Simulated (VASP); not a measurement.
# Sb in VASP: single point with revPBE+D3(BJ)

Aim: the single point of Sb with revPBE+D3(BJ).

Everything below comes from runs of VASP 6.6.1. Logs are shortened: lines on timing, memory, paths and dates and some standing lists are left out, and cuts for length are marked.

## 1. The cell of the first run

The cell holds a sheet with vacuum, 2 atoms: a = 4.059 Å, b = 4.059 Å, c = 27.100 Å, α = 90.00°, β = 90.00°, γ = 120.00°.

## 2. Single point, revPBE+D3(BJ)

INCAR reads:

```
SYSTEM = Sb
PREC = Accurate
ENCUT = 400
EDIFF = 1E-6
ISMEAR = 0
SIGMA = 0.03
LREAL = .FALSE.
LASPH = .TRUE.
NELM = 120
ALGO = Normal
ISIF = 2
LWAVE = .FALSE.
LCHARG = .FALSE.
LDIPOL = .TRUE.
IDIPOL = 3
DIPOL = 0.5 0.5 0.289
GGA = RE
IVDW = 12
NBANDS = 22
GGA_COMPAT = .FALSE.
NELMDL = -8
```

KPOINTS reads:

```
regular mesh
0
G
  12 12 1
  0 0 0
```

POSCAR reads:

```
Sb
1.0
    4.0587738351      0.0000000000      0.0000000000
   -2.0293869175      3.5150012494      0.0000000000
    0.0000000000      0.0000000000     27.1000000030
Sb
2
Direct
    0.3333333333      0.6666666667      0.2580857549
    0.6666666667      0.3333333333      0.3194050200
```

Potentials or basis: VASP PAW PBE potentials, release 64 (Sb_d_GW).

The run is started by

```sh
$ cat potpaw_PBE.64/Sb_d_GW/POTCAR > POTCAR
$ mpirun -np 1 vasp_std > vasp.out
```

OUTCAR:

```text
SYSTEM = Sb
   PREC = Accurate
   ENCUT = 400
   EDIFF = 1E-6
   ISMEAR = 0
   LREAL = .FALSE.
   LASPH = .TRUE.
   NELM = 120
   ISIF = 2
   GGA = RE
   IVDW = 12
   NELMDL = -8
 IVDW          = 12

 ion  position               nearest neighbor table
   1  0.333  0.667  0.258-   2 2.87   2 2.87   2 2.87
   2  0.667  0.333  0.319-   1 2.87   1 2.87   1 2.87

  LATTYP: Found a hexagonal cell.
 ALAT       =     4.0587738351
 C/A-ratio  =     6.6768933437

  Lattice vectors:

 A1 = (   4.0587738351,   0.0000000000,   0.0000000000)
 A2 = (  -2.0293869175,   3.5150012494,   0.0000000000)
 A3 = (   0.0000000000,   0.0000000000,  27.1000000030)

Analysis of symmetry for initial positions (statically):
=====================================================================
 Subroutine PRICEL returns:
 Original cell was already a primitive cell.

 Routine SETGRP: Setting up the symmetry group for a
 hexagonal supercell.

 Subroutine GETGRP returns: Found 12 space group operations
 (whereof  6 operations were pure point group operations)
 out of a pool of 24 trial point group operations.

The static configuration has the point symmetry C_3v.
 The point group associated with its full space group is D_3d.

Analysis of symmetry for dynamics (positions and initial velocities):
=====================================================================
 Subroutine PRICEL returns:
 Original cell was already a primitive cell.

 Routine SETGRP: Setting up the symmetry group for a
 hexagonal supercell.

 Subroutine GETGRP returns: Found 12 space group operations
 (whereof  6 operations were pure point group operations)
 out of a pool of 24 trial point group operations.

The dynamic configuration has the point symmetry C_3v.
 The point group associated with its full space group is D_3d.

 Subroutine INISYM returns: Found 12 space group operations
 (whereof  6 operations are pure point group operations),
 and found     1 'primitive' translations

----------------------------------------------------------------------------------------

                                     Primitive cell

  volume of cell :     386.6247

  direct lattice vectors                    reciprocal lattice vectors
     4.058773835  0.000000000  0.000000000     0.246379828  0.142247460  0.000000000
    -2.029386918  3.515001249  0.000000000     0.000000000  0.284494920  0.000000000
     0.000000000  0.000000000 27.100000003     0.000000000  0.000000000  0.036900369

  length of vectors
     4.058773835  4.058773835 27.100000003     0.284494920  0.284494920  0.036900369
[... 81 lines left out ...]
   ISIF   =      2    stress and relaxation
   ISYM   =      2    0-nonsym 1-usesym 2-fastsym
   POTIM  = 0.5000    time-step for ionic-motion
   TEBEG  =    0.0;   TEEND  =   0.0 temperature during run
   PSTRESS=    0.0 pullay stress
   NELECT =      30.0000    total number of electrons
   NUPDOWN=      -1.0000    fix difference up-down
   EMIN   =  10.00;   EMAX   =-10.00  energy-range for DOS
   EFERMI =   0.00;   METHOD = LEGACY
   ISMEAR =     0;   SIGMA  =   0.03  broadening in eV -4-tet -1-fermi 0-gaus
   EFERMI_NEDOS =   21; number of points for ismear=-14 and -15
   IALGO  =     38    algorithm
   IMIX   =      4    mixing-type and parameters
     AMIX     =   0.40;   BMIX     =  1.00
     AMIX_MAG =   1.60;   BMIX_MAG =  1.00
  volume/ion in A,a.u.               =     193.31      1304.54
  Fermi-wavevector in a.u.,A,eV,Ry     =   0.698262  1.319525  6.633799  0.487570
  Thomas-Fermi vector in A             =   1.781818
   LORBIT       =      0    0 simple, 1 ext, 2 COOP (PROOUT), +10 PAW based schemes
   GGA     = RE    functional components
   LHFCALC =     F    Hartree Fock is set to
   AEXX    =    0.0000 exact exchange contribution
   IVDW    =    12    specifies the selected vdW correction
   LEPSILON=     F    determine dielectric tensor
   LRPA    =     F    only Hartree local field effects (RPA)
 non-spin polarized calculation
 Gauss-broadening in eV      SIGMA  =   0.03
  energy-cutoff  :      400.00
  volume of cell :      386.62
 maximum number of plane-waves:      7097
 NGX is ok and might be reduce to    28

 dipolmoment           0.000000      0.000000      0.000002 electrons x Angstroem

 number of electron      29.9999967 magnetization

 dipolmoment           0.000000      0.000000     -0.000001 electrons x Angstroem

 Free energy of the ion-electron system (eV)
  ---------------------------------------------------
  ext. energy  EPLUGINS =         0.00000000
  ---------------------------------------------------
  free energy    TOTEN  =        -7.66213145 eV

  energy without entropy =       -7.66213145  energy(sigma->0) =       -7.66213145

 E-fermi :  -2.8605     XC(G=0):  -2.0970

 val. band max:       -3.0779144020   @ k =   0.0000   0.0000   0.0000
 cond. band min:      -1.9047781920   @ k =   0.3333   0.0000   0.0000
 fundamental gap:      1.1731362099
 Fermi energy:        -2.8604569796

 k-point     1 :       0.0000    0.0000    0.0000
  band No.  band energies     occupation
      1     -31.8161      2.00000
      2     -31.8161      2.00000
      3     -31.7421      2.00000
      4     -31.7421      2.00000
      5     -31.6968      2.00000
      6     -31.6316      2.00000
[... 464 lines left out ...]
     21       4.3016      0.00000
     22       4.8308      0.00000

------------------------ aborting loop because EDIFF is reached ----------------------------------------

 vacuum level on the upper side and lower side of the slab       (xc-potential included)        -0.013        -0.013

 Edisp (eV)   -0.92195

 E8    (eV) :    -0.6876

  FORCE on cell =-STRESS in cart. coord.  units (eV):
  Direction    XX          YY          ZZ          XY          YZ          ZX
  --------------------------------------------------------------------------------------
  -------------------------------------------------------------------------------------
  Total      -0.14029    -0.14029    -0.13467    -0.00000     0.00000     0.00000
  in kB      -0.58136    -0.58136    -0.55806    -0.00000     0.00000     0.00000
  external pressure =       -0.57 kB  Pullay stress =        0.00 kB

 VOLUME and BASIS-vectors are now :
 -----------------------------------------------------------------------------
  energy-cutoff  :      400.00
  volume of cell :      386.62
      direct lattice vectors                 reciprocal lattice vectors
     4.058773835  0.000000000  0.000000000     0.246379828  0.142247460  0.000000000
    -2.029386918  3.515001249  0.000000000     0.000000000  0.284494920  0.000000000
     0.000000000  0.000000000 27.100000003     0.000000000  0.000000000  0.036900369

 POSITION                                       TOTAL-FORCE (eV/Angst)
 -----------------------------------------------------------------------------------
     -0.00000      2.34333      6.99412        -0.000000      0.000000      0.000782
      2.02939      1.17167      8.65588         0.000000     -0.000000     -0.000782
 -----------------------------------------------------------------------------------
    total drift:                               -0.000000     -0.000000      0.000100

  FREE ENERGIE OF THE ION-ELECTRON SYSTEM (eV)
  ---------------------------------------------------
  free  energy   TOTEN  =        -8.5840864066 eV

  energy  without entropy=       -8.5840864066  energy(sigma->0) =       -8.58408641

 vacuum level on the upper side and lower side of the slab         1.460         1.460
```

OSZICAR:

```text
N       E                     dE             d eps       ncg     rms          rms(c)
DAV:   1     0.294582954413E+03    0.29458E+03   -0.11132E+04  1146   0.658E+03
DAV:   2     0.953776225465E+02   -0.19921E+03   -0.18651E+03  1400   0.144E+03
DAV:   3     0.652162559709E+01   -0.88856E+02   -0.88368E+02  1618   0.329E+02
DAV:   4    -0.578428335299E+01   -0.12306E+02   -0.12298E+02  1348   0.938E+01
[... 12 lines left out ...]
DAV:  17    -0.766204447473E+01   -0.65582E-04   -0.37887E-06  1008   0.135E-02    0.147E-03
DAV:  18    -0.766209672603E+01   -0.52251E-04   -0.23488E-06   866   0.300E-02    0.625E-04
DAV:  19    -0.766211157208E+01   -0.14846E-04   -0.53636E-07   982   0.709E-03    0.472E-04
DAV:  20    -0.766213062775E+01   -0.19056E-04   -0.10596E-06   858   0.180E-02    0.302E-04
DAV:  21    -0.766213145167E+01   -0.82392E-06   -0.74152E-08   864   0.655E-03
   1 F= -.85840864E+01 E0= -.85840864E+01  d E =-.356851E-26
```

Run time: 4.6 min. Hardware: 1 thread of Intel Xeon Platinum 8375C at 2.90GHz (Ice Lake), shared host; peak memory 0.43 GiB.

Results:

```yaml
Free_energy: -8.5841 eV
Band_gap_on_the_k_mesh: 1.17 eV (least direct gap 1.72 eV)
Dispersion_energy_per_atom: -0.461 eV
```

Caveat: the PAW data sets were made with another functional, which shifts forces and pressure a little; spin-orbit coupling is left out, which moves the levels of the heavy elements.
